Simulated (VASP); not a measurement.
CsBr:

```
Cs Br
1.0
     4.32562    0.00000    0.00000
     0.00000    4.32562    0.00000
     0.00000    0.00000    4.32562
Cs Br
1 1
Cartesian
  0.0000 0.0000 0.0000
  2.1628 2.1628 2.1628
```

Base run:

* Program: VASP 6.6.1
* Functional: PBEsol
* Potentials or basis: VASP PAW PBE potentials, release 64 (Cs_sv, Br)
* Cutoff: 500 eV
* k mesh: 6 × 6 × 6
* Occupations: fermi-dirac, width 0.05 eV
* Spin: no spin polarisation

Its results: band gap on the k mesh 4.22 eV (least direct gap 4.23 eV); pressure -0.7 GPa.

The run is repeated on the same cell with these changes: functional from PBEsol to LDA; potentials or basis from VASP PAW PBE potentials, release 64 (Cs_sv, Br) to VASP PAW LDA potentials, release 64 (Cs_sv, Br). What comes out?

Band gap on the k mesh 4.03 eV (least direct gap 4.04 eV); pressure -1.9 GPa.

Caveats: spin-orbit coupling is left out, which moves the levels of the heavy elements; the PAW data sets were made with another functional, which shifts forces and pressure a little (at least some runs).

Wall time of the runs with 2 atoms in the input: LDA single point, 20 s; PBEsol single point, 22 s. They ran on one MPI rank of Intel Xeon Platinum 8259CL (Skylake/Cascade Lake). Launch command: `mpirun -np 1 vasp_std > vasp.out`. This isn't a like-for-like benchmark. The hosts were shared with other jobs, which can slow a run.
